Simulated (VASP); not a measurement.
# Ni (P6_3/mmc) in VASP: notebook

Aim: see how the results for Ni move with the level of theory and the settings. Levels: LDA, PBEsol, BLYP+D3(BJ). Tasks: single point, relaxation of cell and atoms.

Everything below comes from runs of VASP 6.6.1. Logs are shortened: lines on timing, memory, paths and dates and some standing lists are left out, and cuts for length are marked.

## Step 1: The cell of the first run

The structure is hexagonal, space group P6_3/mmc (No. 194). The conventional cell has a = 2.422 Å, b = 2.422 Å, c = 3.969 Å, α = 90.00°, β = 90.00°, γ = 120.00°. Ni (site symmetry -6m2) has 12 Ni at 2.42 to 2.43 Å within 3.2 Å.

This isn't the form of Ni at room conditions, which is fcc.

## Step 2: Single point, LDA, collinear spin, antiferromagnetic start

Input file INCAR:

```
SYSTEM = Ni
PREC = Accurate
ENCUT = 520
EDIFF = 1E-6
ISMEAR = -1
SIGMA = 0.1
LREAL = .FALSE.
LASPH = .TRUE.
NELM = 150
ALGO = Normal
ISIF = 2
LWAVE = .FALSE.
LCHARG = .TRUE.
ISPIN = 2
MAGMOM = 1 -1
LORBIT = 11
LMAXMIX = 4
GGA = CA
LELF = .TRUE.
LVHAR = .TRUE.
NBANDS = 21
```

Input file KPOINTS:

```
regular mesh
0
G
  15 15 8
  0 0 0
```

Input file POSCAR:

```
Ni
1.0
    2.4218512564     -0.0000002856      0.0000000000
   -1.2109253809      2.0973848550      0.0000000000
    0.0000000000      0.0000000000      3.9686388946
Ni
2
Direct
    0.3333333333      0.6666666667      0.2500000000
    0.6666666667      0.3333333333      0.7500000000
```

Potentials or basis: VASP PAW LDA potentials, release 64 (Ni).

Launch:

```bash
cat potpaw_LDA.64/Ni/POTCAR > POTCAR
mpirun -np 1 vasp_std > vasp.out
```

OUTCAR:

```text
SYSTEM = Ni
   PREC = Accurate
   ENCUT = 520
   EDIFF = 1E-6
   ISMEAR = -1
   LREAL = .FALSE.
   LASPH = .TRUE.
   NELM = 150
   ISIF = 2
   ISPIN = 2
   LORBIT = 11
   GGA = CA

 ion  position               nearest neighbor table
   1  0.333  0.667  0.250-   2 2.43   2 2.43   2 2.43   2 2.43   2 2.43   2 2.43
   2  0.667  0.333  0.750-   1 2.43   1 2.43   1 2.43   1 2.43   1 2.43   1 2.43

  LATTYP: Found a hexagonal cell.
 ALAT       =     2.4218512564
 C/A-ratio  =     1.6386798669

  Lattice vectors:

 A1 = (   2.4218512564,  -0.0000002856,   0.0000000000)
 A2 = (  -1.2109253809,   2.0973848550,   0.0000000000)
 A3 = (   0.0000000000,   0.0000000000,   3.9686388946)

Analysis of symmetry for initial positions (statically):
=====================================================================
 Subroutine PRICEL returns:
 Original cell was already a primitive cell.

 Routine SETGRP: Setting up the symmetry group for a
 hexagonal supercell.

 Subroutine GETGRP returns: Found 24 space group operations
 (whereof 12 operations were pure point group operations)
 out of a pool of 24 trial point group operations.

The static configuration has the point symmetry D_3d.
 The point group associated with its full space group is D_6h.

Analysis of symmetry for dynamics (positions and initial velocities):
=====================================================================
 Subroutine PRICEL returns:
 Original cell was already a primitive cell.

 Routine SETGRP: Setting up the symmetry group for a
 hexagonal supercell.

 Subroutine GETGRP returns: Found 24 space group operations
 (whereof 12 operations were pure point group operations)
 out of a pool of 24 trial point group operations.

The dynamic configuration has the point symmetry D_3d.
 The point group associated with its full space group is D_6h.

Analysis of structural, dynamic, and magnetic symmetry:
=====================================================================
 Subroutine PRICEL returns:
 Original cell was already a primitive cell.

 Routine SETGRP: Setting up the symmetry group for a
 hexagonal supercell.

 Subroutine GETGRP returns: Found 24 space group operations
 (whereof 12 operations were pure point group operations)
 out of a pool of 24 trial point group operations.

The overall configuration has the point symmetry D_3d.
 The point group associated with its full space group is D_6h.

 Subroutine INISYM returns: Found 24 space group operations
 (whereof 12 operations are pure point group operations),
 and found     1 'primitive' translations

----------------------------------------------------------------------------------------

                                     Primitive cell

  volume of cell :      20.1589

  direct lattice vectors                    reciprocal lattice vectors
     2.421851256 -0.000000286  0.000000000     0.412907302  0.238392077  0.000000000
    -1.210925381  2.097384855  0.000000000     0.000000056  0.476784251  0.000000000
     0.000000000  0.000000000  3.968638895     0.000000000  0.000000000  0.251975558

  length of vectors
     2.421851256  2.421851256  3.968638895     0.476784251  0.476784251  0.251975558

  position of ions in fractional coordinates (direct lattice)
     0.333333333  0.666666667  0.250000000
     0.666666667  0.333333333  0.750000000

  ion indices of the primitive-cell ions
   primitive index   ion index
                 1           1
                 2           2

----------------------------------------------------------------------------------------

 KPOINTS: regular mesh

Automatic generation of k-mesh.
 Grid dimensions read from file:
 generate k-points for:   15   15    8

 Generating k-lattice:

  Cartesian coordinates                     Fractional coordinates (reciprocal lattice)
     0.027527153  0.015892805  0.000000000     0.066666667  0.000000000  0.000000000
     0.000000004  0.031785617  0.000000000     0.000000000  0.066666667  0.000000000
     0.000000000  0.000000000  0.031496945     0.000000000  0.000000000  0.125000000

  Length of vectors
     0.031785617  0.031785617  0.031496945

  Shift w.r.t. Gamma in fractional coordinates (k-lattice)
     0.000000000  0.000000000  0.000000000

 Subroutine IBZKPT returns following result:
 ===========================================

 Found    135 irreducible k-points:

 Following reciprocal coordinates:
            Coordinates               Weight
  0.000000  0.000000  0.000000      1.000000
  0.066667  0.000000  0.000000      6.000000
  0.133333 -0.000000  0.000000      6.000000
  0.200000 -0.000000  0.000000      6.000000
  0.266667 -0.000000  0.000000      6.000000
  0.333333 -0.000000  0.000000      6.000000
[... 16 lines left out ...]
  0.333333  0.200000  0.000000     12.000000
  0.400000  0.200000  0.000000      6.000000
 [... further k-points ...]
   k-points           NKPTS =    135   k-points in BZ     NKDIM =    135   number of bands    NBANDS=     21
   number of dos      NEDOS =    301   number of ions     NIONS =      2
   total plane-waves  NPLWV =   9720
   dimension x,y,z NGX =    18 NGY =   18 NGZ =   30
   dimension x,y,z NGXF=    36 NGYF=   36 NGZF=   60
   ions per type =               2
   NGX,Y,Z   is equivalent  to a cutoff of  12.36, 12.36, 12.57 a.u.
   NGXF,Y,Z  is equivalent  to a cutoff of  24.71, 24.71, 25.13 a.u.
 SYSTEM =  Ni
   PREC   = accura    normal or accurate (medium, high low for compatibility)
   ISTART =      0    job   : 0-new  1-cont  2-samecut
   ICHARG =      2    charge: 1-file 2-atom 10-const
   ISPIN  =      2    spin polarized calculation?
   LNONCOLLINEAR =      F non collinear calculations
   LSORBIT =      F    spin-orbit coupling
   LASPH  =      T    aspherical Exc in radial PAW
   ENCUT  =  520.0 eV  38.22 Ry    6.18 a.u.   4.50  4.50  7.38*2*pi/ulx,y,z
   NELM   =    150;   NELMIN=  2; NELMDL= -5     # of ELM steps
   EDIFF  = 0.1E-05   stopping-criterion for ELM
   LREAL  =      F    real-space projection
   EDIFFG = 0.1E-04   stopping-criterion for IOM
   NSW    =      0    number of steps for IOM
   IBRION =     -1    ionic relax: 0-MD 1-quasi-New 2-CG
   NFREE  =      0    steps in history (QN), initial steepest desc. (CG)
   ISIF   =      2    stress and relaxation
   ISYM   =      2    0-nonsym 1-usesym 2-fastsym
   POTIM  = 0.5000    time-step for ionic-motion
   TEBEG  =    0.0;   TEEND  =   0.0 temperature during run
   PSTRESS=    0.0 pullay stress
   NELECT =      20.0000    total number of electrons
   NUPDOWN=      -1.0000    fix difference up-down
   EMIN   =  10.00;   EMAX   =-10.00  energy-range for DOS
   EFERMI =   0.00;   METHOD = LEGACY
   ISMEAR =    -1;   SIGMA  =   0.10  broadening in eV -4-tet -1-fermi 0-gaus
   EFERMI_NEDOS =   21; number of points for ismear=-14 and -15
   IALGO  =     38    algorithm
   IMIX   =      4    mixing-type and parameters
     AMIX     =   0.40;   BMIX     =  1.00
     AMIX_MAG =   1.60;   BMIX_MAG =  1.00
  volume/ion in A,a.u.               =      10.08        68.02
  Fermi-wavevector in a.u.,A,eV,Ry     =   1.632785  3.085517 36.272972  2.665988
  Thomas-Fermi vector in A             =   2.724698
   LORBIT       =     11    0 simple, 1 ext, 2 COOP (PROOUT), +10 PAW based schemes
   GGA     = CA    functional components
   LHFCALC =     F    Hartree Fock is set to
   AEXX    =    0.0000 exact exchange contribution
   IVDW    =     0    specifies the selected vdW correction
   LEPSILON=     F    determine dielectric tensor
   LRPA    =     F    only Hartree local field effects (RPA)
 spin polarized calculation
  energy-cutoff  :      520.00
  volume of cell :       20.16
 maximum number of plane-waves:       558
 NGX is ok and might be reduce to    18

 number of electron      19.9999972 magnetization       0.0000000

 number of electron      19.9999972 magnetization      -0.0000000

 Free energy of the ion-electron system (eV)
  ---------------------------------------------------
  ext. energy  EPLUGINS =         0.00000000
  ---------------------------------------------------
  free energy    TOTEN  =       -13.13309537 eV

  energy without entropy =      -12.95453892  energy(sigma->0) =      -13.04381714

 E-fermi :  10.0626     XC(G=0): -14.0696

 val. band max:       10.0609714943   @ k =   0.4000   0.0667   0.0000
 cond. band min:      10.0629255659   @ k =   0.4000   0.0000   0.2500
 fundamental gap:      0.0019540716
 Fermi energy:        10.0626058818

 spin component 1

 k-point     1 :       0.0000    0.0000    0.0000
  band No.  band energies     occupation
      1       0.6564      1.00000
      2       5.1333      1.00000
      3       7.9231      1.00000
      4       8.0127      1.00000
      5       8.0127      1.00000
      6       8.3264      1.00000
[... 13 lines left out ...]
     20      37.4823      0.00000
     21      42.3875      0.00000
[... 529 lines left out ...]
 k-point    24 :       0.4000    0.2000    0.0000
  band No.  band energies     occupation
      1       6.0782      1.00000
      2       6.1567      1.00000
      3       6.1938      1.00000
      4       7.0952      1.00000
      5       7.7295      1.00000
      6       7.8922      1.00000
[... 13 lines left out ...]
     20      40.4787      0.00000
     21      44.9543      0.00000

 [... further k-points ...]

 spin component 2

 k-point     1 :       0.0000    0.0000    0.0000
  band No.  band energies     occupation
      1       0.6564      1.00000
      2       5.1333      1.00000
      3       7.9231      1.00000
      4       8.0127      1.00000
      5       8.0127      1.00000
      6       8.3264      1.00000
[... 13 lines left out ...]
     20      37.4823      0.00000
     21      42.3925      0.00000
[... 529 lines left out ...]
 k-point    24 :       0.4000    0.2000    0.0000
  band No.  band energies     occupation
      1       6.0782      1.00000
      2       6.1567      1.00000
      3       6.1938      1.00000
      4       7.0952      1.00000
      5       7.7295      1.00000
      6       7.8922      1.00000
[... 13 lines left out ...]
     20      40.4787      0.00000
     21      44.9543      0.00000

 [... further k-points ...]

------------------------ aborting loop because EDIFF is reached ----------------------------------------

  FORCE on cell =-STRESS in cart. coord.  units (eV):
  Direction    XX          YY          ZZ          XY          YZ          ZX
  --------------------------------------------------------------------------------------
  -------------------------------------------------------------------------------------
  Total       -0.1670223     -0.1670223     -0.0439248      0.0000000      0.0000000      0.0000000
  in kB      -13.2744951    -13.2744951     -3.4910257      0.0000000      0.0000000      0.0000000
  external PRESSURE =     -10.0133386 kB  Pullay stress =       0.0000000 kB

 VOLUME and BASIS-vectors are now :
 -----------------------------------------------------------------------------
  energy-cutoff  :      520.00
  volume of cell :       20.16
      direct lattice vectors                 reciprocal lattice vectors
     2.421851256 -0.000000286  0.000000000     0.412907302  0.238392077  0.000000000
    -1.210925381  2.097384855  0.000000000     0.000000056  0.476784251  0.000000000
     0.000000000  0.000000000  3.968638895     0.000000000  0.000000000  0.251975558

 POSITION                                       TOTAL-FORCE (eV/Angst)
 -----------------------------------------------------------------------------------
      0.00000      1.39826      0.99216        -0.000000      0.000000      0.000000
      1.21093      0.69913      2.97648         0.000000     -0.000000      0.000000
 -----------------------------------------------------------------------------------
    total drift:                                0.000000     -0.000000     -0.000000

  FREE ENERGIE OF THE ION-ELECTRON SYSTEM (eV)
  ---------------------------------------------------
  free  energy   TOTEN  =       -13.1330953669 eV

  energy  without entropy=      -12.9545389158  energy(sigma->0) =      -13.04381714

 total charge

# of ion       s       p       d       tot
------------------------------------------
    1        0.529   0.563   8.375   9.468
    2        0.529   0.563   8.375   9.468
--------------------------------------------------
tot          1.059   1.127  16.750  18.936

 magnetization (x)

# of ion       s       p       d       tot
------------------------------------------
    1       -0.000   0.000   0.000   0.000
    2        0.000  -0.000  -0.000  -0.000
--------------------------------------------------
tot          0.000   0.000   0.000   0.000
```

Wall time 2 min (1 thread of Oxide Virtual Turin-like, shared host); peak memory 0.15 GiB.

What came out:

```
Free energy                                           : -13.1331 eV
Pressure                                              : -1.0 GPa
Band gap on the k mesh                                : zero (filled and empty bands overlap)
Net moment                                            : 0.00 μB per cell
Valence electrons inside the program's atomic spheres : Ni 9.47
```

Caveat: the moments typed at the start vanished in this run.

(Part 1 of 3 ends here.)
